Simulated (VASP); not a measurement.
# KTaO3 (a cell with a defect) in VASP: single point with PBEsol

Aim: the single point of KTaO3 (a cell with a defect) with PBEsol.

Everything below comes from runs of VASP 6.6.1. Logs are shortened: lines on timing, memory, paths and dates and some standing lists are left out, and cuts for length are marked.

### Step 1. The cell of the first run

The cell holds a defect, 40 atoms: a = 7.971 Å, b = 7.971 Å, c = 7.971 Å, α = 90.00°, β = 90.00°, γ = 90.00°.

### Step 2. Single point, PBEsol

Contents of INCAR:

```
PREC = Accurate ; ENCUT = 520
EDIFF = 1E-7 ; ISMEAR = -1
SIGMA = 0.05 ; LREAL = Auto
LASPH = True ; NELM = 100
ALGO = Normal ; ISIF = 2
LWAVE = False ; LCHARG = False
GGA = PS ; ISYM = 0
NBANDS = 178
```

Contents of KPOINTS:

```
Automatic mesh
0
Gamma
  1 1 1
  0.25 0.25 0.25
```

Contents of POSCAR:

```
KTaO3
1.0
    7.9708780000      0.0000000000      0.0000000000
    0.0000000000      7.9708780000      0.0000000000
    0.0000000000      0.0000000000      7.9708780000
Ta K O
8 8 24
Direct
    0.1152550000      0.0463590000      0.0076860000
    0.2682550000      0.2678230000      0.7459280000
    0.2497210000      0.7529440000      0.2549280000
    0.2507040000      0.7549210000      0.7490820000
    0.7508250000      0.2482470000      0.2588720000
    0.7601130000      0.2460880000      0.7616260000
    0.7534360000      0.7543170000      0.2545510000
    0.7524470000      0.7519500000      0.7528030000
    0.9988240000      0.9960880000      0.4997520000
    0.9886220000      0.5041410000      0.9993600000
    0.9918210000      0.5138790000      0.5032710000
    0.5208400000      0.9970010000      0.0114940000
    0.4974010000      0.0020590000      0.4930860000
    0.5069910000      0.4961900000      0.0122650000
    0.5108490000      0.5017350000      0.4924530000
    0.2375450000      0.2860550000      0.2797540000
    0.2757980000      0.2162600000      0.9895040000
    0.1688640000      0.2548420000      0.5468850000
    0.1874160000      0.8014210000      0.9885800000
    0.2534120000      0.7427390000      0.5025830000
    0.7148950000      0.2524180000      0.9932220000
    0.7940300000      0.2467000000      0.5022760000
    0.7545550000      0.7477170000      0.0007610000
    0.7306810000      0.7395150000      0.5038890000
    0.9729800000      0.1602520000      0.1539110000
    0.9989610000      0.2009900000      0.8219970000
    0.9942430000      0.7594220000      0.2700100000
    0.9918120000      0.7531380000      0.7321330000
    0.5270850000      0.2460350000      0.2754050000
    0.5031680000      0.2557940000      0.7134770000
    0.4961490000      0.7471050000      0.2440900000
    0.4897280000      0.7411090000      0.7658840000
    0.2432650000      0.9943680000      0.2127430000
    0.2476910000      0.0013220000      0.7563070000
    0.2397070000      0.5448040000      0.1714440000
    0.2413380000      0.5068920000      0.7760290000
    0.7360550000      0.9891180000      0.2647430000
    0.7326670000      0.9942150000      0.7453620000
    0.7725800000      0.4927220000      0.2503510000
    0.7610050000      0.4919270000      0.7495460000
```

Potentials or basis: VASP PAW PBE potentials, release 64 (Ta_pv, K_sv, O).

On the command line:

```bash
$ cat potpaw_PBE.64/Ta_pv/POTCAR potpaw_PBE.64/K_sv/POTCAR potpaw_PBE.64/O/POTCAR > POTCAR
$ mpirun -np 1 vasp_std > vasp.out
```

OUTCAR:

```text
PREC = Accurate
   ENCUT = 520
   EDIFF = 1E-7
   ISMEAR = -1
   LREAL = Auto
   LASPH = True
   NELM = 100
   ISIF = 2
   GGA = PS
   ISYM = 0

 ion  position               nearest neighbor table
   1  0.115  0.046  0.008-  25 1.86  17 1.87  33 1.97  19 2.04  26 2.14  34 2.29   2 2.99  16 3.05
                             3 3.24  12 3.26   4 3.29
   2  0.268  0.268  0.746-  18 1.78  30 1.89  36 1.93  17 1.99  34 2.13  26 2.29   1 2.99  15 3.36
                            14 3.38  13 3.45  11 3.53  10 3.55   9 3.63  12 3.63
   3  0.250  0.753  0.255-  35 1.79  33 1.95  31 1.97  20 1.98  27 2.04  19 2.21   1 3.24  13 3.38
                             9 3.40  11 3.43  15 3.45  14 3.48  12 3.50  10 3.52
   4  0.251  0.755  0.749-  32 1.91  34 1.97  20 1.97  36 1.99  19 2.01  28 2.07   1 3.29   9 3.42
                            11 3.43  13 3.45  10 3.51  15 3.54  12 3.57  14 3.58
   5  0.751  0.248  0.259-  29 1.79  39 1.96  22 1.97  37 2.07  25 2.08  21 2.14  15 3.35  12 3.36
                            13 3.38  14 3.40   9 3.41  11 3.46  10 3.47
   6  0.760  0.246  0.762-  21 1.88  40 1.96  26 2.00  38 2.02  22 2.08  30 2.09  10 3.34  12 3.40
                             9 3.46  14 3.47  11 3.49  15 3.56  13 3.57
   7  0.753  0.754  0.255-  37 1.88  27 1.92  24 2.00  23 2.02  31 2.05  39 2.09  12 3.31  11 3.35
                             9 3.37  15 3.37  10 3.41  13 3.42  14 3.44
   8  0.752  0.752  0.753-  28 1.92  38 1.94  23 1.98  24 1.99  40 2.07  32 2.10  11 3.35  10 3.36
                            12 3.39   9 3.42  15 3.46  14 3.50  13 3.52
   9  0.999  0.996  0.500-  18 2.50  22 2.58  27 2.63  28 2.68  37 2.81  34 2.85  20 2.86  38 2.89
[... 8 lines left out ...]
                             3 3.38   7 3.42   2 3.45   4 3.45  16 3.51   8 3.52   6 3.57
  14  0.507  0.496  0.012-  35 2.51  21 2.56  31 2.72  32 2.77  23 2.81  36 2.83  39 2.84   2 3.38
                             5 3.40   7 3.44  16 3.46   6 3.47   3 3.48   8 3.50   4 3.58
  15  0.511  0.502  0.492-  24 2.58  30 2.64  29 2.68  31 2.79  20 2.81  39 2.84  40 2.86  16 3.25
                             5 3.35   2 3.36   7 3.37   3 3.45   8 3.46   4 3.54   6 3.56
  16  0.238  0.286  0.280-  18 2.21  35 2.24  29 2.33  33 2.39  17 2.40  25 2.54   1 3.05  11 3.21
                            15 3.25  10 3.46  14 3.46   9 3.47  13 3.51
  17  0.276  0.216  0.990-   1 1.87   2 1.99  16 2.40  12 2.63
  18  0.169  0.255  0.547-   2 1.78  16 2.21   9 2.50  11 2.52
  19  0.187  0.801  0.989-   4 2.01   1 2.04   3 2.21  10 2.85
  20  0.253  0.743  0.503-   4 1.97   3 1.98  11 2.77  15 2.81  13 2.84   9 2.86
  21  0.715  0.252  0.993-   6 1.88   5 2.14  14 2.56  12 2.56
  22  0.794  0.247  0.502-   5 1.97   6 2.08   9 2.58  11 2.65
  23  0.755  0.748  0.001-   8 1.98   7 2.02  10 2.69  12 2.73  14 2.81
  24  0.731  0.740  0.504-   8 1.99   7 2.00  15 2.58  11 2.75  13 2.80
  25  0.973  0.160  0.154-   1 1.86   5 2.08  16 2.54
  26  0.999  0.201  0.822-   6 2.00   1 2.14   2 2.29  10 2.80
  27  0.994  0.759  0.270-   7 1.92   3 2.04   9 2.63  11 2.70
  28  0.992  0.753  0.732-   8 1.92   4 2.07  11 2.64   9 2.68
  29  0.527  0.246  0.275-   5 1.79  16 2.33  13 2.62  15 2.68
  30  0.503  0.256  0.713-   2 1.89   6 2.09  15 2.64  13 2.68
  31  0.496  0.747  0.244-   3 1.97   7 2.05  14 2.72  12 2.73  15 2.79  13 2.84
  32  0.490  0.741  0.766-   4 1.91   8 2.10  14 2.77  12 2.84
  33  0.243  0.994  0.213-   3 1.95   1 1.97  16 2.39  12 2.73
  34  0.248  0.001  0.756-   4 1.97   2 2.13   1 2.29   9 2.85
  35  0.240  0.545  0.171-   3 1.79  16 2.24  10 2.45  14 2.51
  36  0.241  0.507  0.776-   2 1.93   4 1.99  10 2.69  14 2.83
  37  0.736  0.989  0.265-   7 1.88   5 2.07  13 2.63  12 2.65   9 2.81
  38  0.733  0.994  0.745-   8 1.94   6 2.02  12 2.71  13 2.75   9 2.89
  39  0.773  0.493  0.250-   5 1.96   7 2.09  10 2.64  11 2.67  15 2.84  14 2.84
  40  0.761  0.492  0.750-   6 1.96   8 2.07  10 2.70  11 2.70  15 2.86

IMPORTANT INFORMATION: All symmetrisations will be switched off!
NOSYMM: (Re-)initialisation of all symmetry stuff for point group C_1.

----------------------------------------------------------------------------------------

                                     Primitive cell

  volume of cell :     506.4289

  direct lattice vectors                    reciprocal lattice vectors
     7.970878000  0.000000000  0.000000000     0.125456694  0.000000000  0.000000000
     0.000000000  7.970878000  0.000000000     0.000000000  0.125456694  0.000000000
     0.000000000  0.000000000  7.970878000     0.000000000  0.000000000  0.125456694

  length of vectors
     7.970878000  7.970878000  7.970878000     0.125456694  0.125456694  0.125456694

  position of ions in fractional coordinates (direct lattice)
     0.115255000  0.046359000  0.007686000
     0.268255000  0.267823000  0.745928000
     0.249721000  0.752944000  0.254928000
     0.250704000  0.754921000  0.749082000
     0.750825000  0.248247000  0.258872000
     0.760113000  0.246088000  0.761626000
[... 32 lines left out ...]
     0.772580000  0.492722000  0.250351000
     0.761005000  0.491927000  0.749546000

  ion indices of the primitive-cell ions
   primitive index   ion index
                 1           1
                 2           2
                 3           3
                 4           4
                 5           5
                 6           6
[... 32 lines left out ...]
                39          39
                40          40

----------------------------------------------------------------------------------------

 KPOINTS: Automatic mesh

Automatic generation of k-mesh.
 Grid dimensions read from file:
 generate k-points for:    1    1    1

 Generating k-lattice:

  Cartesian coordinates                     Fractional coordinates (reciprocal lattice)
     0.125456694  0.000000000  0.000000000     1.000000000  0.000000000  0.000000000
     0.000000000  0.125456694  0.000000000     0.000000000  1.000000000  0.000000000
     0.000000000  0.000000000  0.125456694     0.000000000  0.000000000  1.000000000

  Length of vectors
     0.125456694  0.125456694  0.125456694

  Shift w.r.t. Gamma in fractional coordinates (k-lattice)
     0.250000000  0.250000000  0.250000000

 Subroutine IBZKPT returns following result:
 ===========================================

 Found      4 irreducible k-points:

 Following reciprocal coordinates:
            Coordinates               Weight
  0.250000  0.250000  0.250000      2.000000
 -0.250000  0.250000  0.250000      2.000000
 -0.250000 -0.250000  0.250000      2.000000
  0.250000 -0.250000  0.250000      2.000000
   k-points           NKPTS =      4   k-points in BZ     NKDIM =      4   number of bands    NBANDS=    178
   number of dos      NEDOS =    301   number of ions     NIONS =     40
   total plane-waves  NPLWV = 216000
   dimension x,y,z NGX =    60 NGY =   60 NGZ =   60
   dimension x,y,z NGXF=   120 NGYF=  120 NGZF=  120
   ions per type =               8   8  24
   NGX,Y,Z   is equivalent  to a cutoff of  12.51, 12.51, 12.51 a.u.
   NGXF,Y,Z  is equivalent  to a cutoff of  25.03, 25.03, 25.03 a.u.
 SYSTEM =  unknown system
   PREC   = accura    normal or accurate (medium, high low for compatibility)
   ISTART =      0    job   : 0-new  1-cont  2-samecut
   ICHARG =      2    charge: 1-file 2-atom 10-const
   ISPIN  =      1    spin polarized calculation?
   LNONCOLLINEAR =      F non collinear calculations
   LSORBIT =      F    spin-orbit coupling
   LASPH  =      T    aspherical Exc in radial PAW
   ENCUT  =  520.0 eV  38.22 Ry    6.18 a.u.  14.82 14.82 14.82*2*pi/ulx,y,z
   NELM   =    100;   NELMIN=  2; NELMDL= -5     # of ELM steps
   EDIFF  = 0.1E-06   stopping-criterion for ELM
   LREAL  =      T    real-space projection
   EDIFFG = 0.1E-05   stopping-criterion for IOM
   NSW    =      0    number of steps for IOM
   IBRION =     -1    ionic relax: 0-MD 1-quasi-New 2-CG
   NFREE  =      0    steps in history (QN), initial steepest desc. (CG)
   ISIF   =      2    stress and relaxation
   ISYM   =      0    0-nonsym 1-usesym 2-fastsym
   POTIM  = 0.5000    time-step for ionic-motion
   TEBEG  =    0.0;   TEEND  =   0.0 temperature during run
   PSTRESS=    0.0 pullay stress
   NELECT =     304.0000    total number of electrons
   NUPDOWN=      -1.0000    fix difference up-down
   EMIN   =  10.00;   EMAX   =-10.00  energy-range for DOS
   EFERMI =   0.00;   METHOD = LEGACY
   ISMEAR =    -1;   SIGMA  =   0.05  broadening in eV -4-tet -1-fermi 0-gaus
   EFERMI_NEDOS =   21; number of points for ismear=-14 and -15
   IALGO  =     38    algorithm
   IMIX   =      4    mixing-type and parameters
     AMIX     =   0.40;   BMIX     =  1.00
     AMIX_MAG =   1.60;   BMIX_MAG =  1.00
  volume/ion in A,a.u.               =      12.66        85.44
  Fermi-wavevector in a.u.,A,eV,Ry     =   1.380998  2.609709 25.948443  1.907157
  Thomas-Fermi vector in A             =   2.505824
   LORBIT       =      0    0 simple, 1 ext, 2 COOP (PROOUT), +10 PAW based schemes
   GGA     = PS    functional components
   LHFCALC =     F    Hartree Fock is set to
   AEXX    =    0.0000 exact exchange contribution
   IVDW    =     0    specifies the selected vdW correction
   LEPSILON=     F    determine dielectric tensor
   LRPA    =     F    only Hartree local field effects (RPA)
 non-spin polarized calculation
  energy-cutoff  :      520.00
  volume of cell :      506.43
 maximum number of plane-waves:     13601
   NGX = 29   NGY = 29   NGZ = 29

 number of electron     304.0000026 magnetization

 Free energy of the ion-electron system (eV)
  ---------------------------------------------------
  ext. energy  EPLUGINS =         0.00000000
  ---------------------------------------------------
  free energy    TOTEN  =      -336.72917585 eV

  energy without entropy =     -336.72917585  energy(sigma->0) =     -336.72917585

 E-fermi :   2.9086     XC(G=0): -11.0971

 val. band max:        1.7191448468   @ k =   0.2500   0.2500   0.2500
 cond. band min:       4.6928909696   @ k =   0.2500  -0.2500   0.2500
 fundamental gap:      2.9737461227
 Fermi energy:         2.9085907755

 k-point     1 :       0.2500    0.2500    0.2500
  band No.  band energies     occupation
      1     -33.0160      2.00000
      2     -32.8351      2.00000
      3     -32.7621      2.00000
      4     -32.7131      2.00000
      5     -32.6662      2.00000
      6     -32.6420      2.00000
[... 657 lines left out ...]
    163       6.4244      0.00000
    164       6.5049      0.00000
 [bands above 164 left out]

------------------------ aborting loop because EDIFF is reached ----------------------------------------

  FORCE on cell =-STRESS in cart. coord.  units (eV):
  Direction    XX          YY          ZZ          XY          YZ          ZX
  --------------------------------------------------------------------------------------
  -------------------------------------------------------------------------------------
  Total       22.4152294     25.2245451     22.8082142      6.7749965     -2.3789427     -0.4616320
  in kB       70.9145391     79.8023056     72.1578158     21.4338987     -7.5262057     -1.4604544
  external PRESSURE =      74.2915535 kB  Pullay stress =       0.0000000 kB

 VOLUME and BASIS-vectors are now :
 -----------------------------------------------------------------------------
  energy-cutoff  :      520.00
  volume of cell :      506.43
      direct lattice vectors                 reciprocal lattice vectors
     7.970878000  0.000000000  0.000000000     0.125456694  0.000000000  0.000000000
     0.000000000  7.970878000  0.000000000     0.000000000  0.125456694  0.000000000
     0.000000000  0.000000000  7.970878000     0.000000000  0.000000000  0.125456694

 POSITION                                       TOTAL-FORCE (eV/Angst)
 -----------------------------------------------------------------------------------
      0.91868      0.36952      0.06126        -0.079211     -0.123872     -0.140821
      2.13823      2.13478      5.94570         0.026177     -0.029403      0.211563
      1.99050      6.00162      2.03200        -0.024536      0.174786      0.007623
      1.99833      6.01738      5.97084        -0.068903     -0.083068     -0.059953
      5.98473      1.97875      2.06344         0.239178     -0.041843     -0.068570
      6.05877      1.96154      6.07083        -0.039006     -0.049273     -0.148013
[... 32 lines left out ...]
      6.15814      3.92743      1.99552         0.014954      0.043398      0.006553
      6.06588      3.92109      5.97454        -0.011789      0.061544      0.026027
 -----------------------------------------------------------------------------------
    total drift:                                0.011347      0.009285     -0.014670

  FREE ENERGIE OF THE ION-ELECTRON SYSTEM (eV)
  ---------------------------------------------------
  free  energy   TOTEN  =      -336.7291758458 eV

  energy  without entropy=     -336.7291758457  energy(sigma->0) =     -336.72917585
```

Wall time 11 min (1 thread of Intel Xeon 6975P-C (Granite Rapids), shared host); peak memory 0.62 GiB.

What came out:

```yaml
Free_energy: -336.7292 eV
Pressure: 7.4 GPa
Largest_force: 0.252 eV/Å
Band_gap_on_the_k_mesh: 2.97 eV
```

Forces in eV/Å, atoms in the order of the input:
```
Ta  -0.079 -0.124 -0.141
Ta   0.026 -0.029  0.212
Ta  -0.025  0.175  0.008
Ta  -0.069 -0.083 -0.060
Ta   0.239 -0.042 -0.069
Ta  -0.039 -0.049 -0.148
Ta  -0.028 -0.127 -0.102
Ta  -0.118 -0.136 -0.075
K    0.005 -0.011 -0.007
K    0.005 -0.012  0.000
K    0.002 -0.001 -0.014
K   -0.023 -0.018 -0.018
K   -0.021 -0.017  0.011
K    0.012 -0.006 -0.018
K    0.003  0.003  0.000
K   -0.023  0.008  0.004
O    0.122  0.104  0.023
O   -0.117 -0.027 -0.184
O    0.001 -0.039  0.098
O    0.009  0.001  0.011
O   -0.003  0.011  0.138
O   -0.002  0.017  0.044
O    0.005  0.014  0.060
O   -0.004  0.023  0.028
O   -0.086  0.061  0.091
O    0.042 -0.006  0.006
O    0.045  0.000  0.038
O    0.118  0.046  0.042
O   -0.235 -0.006  0.012
O    0.081  0.011 -0.024
O    0.008 -0.023  0.020
O    0.073  0.012  0.044
O    0.055  0.033  0.034
O   -0.013  0.072  0.000
O    0.008 -0.188 -0.114
O    0.002  0.043 -0.005
O   -0.014  0.113  0.027
O    0.036  0.096 -0.004
O    0.015  0.043  0.007
O   -0.012  0.062  0.026
```

Caveat: the PAW data sets were made with another functional, which shifts forces and pressure a little; spin-orbit coupling is left out, which moves the levels of the heavy elements.
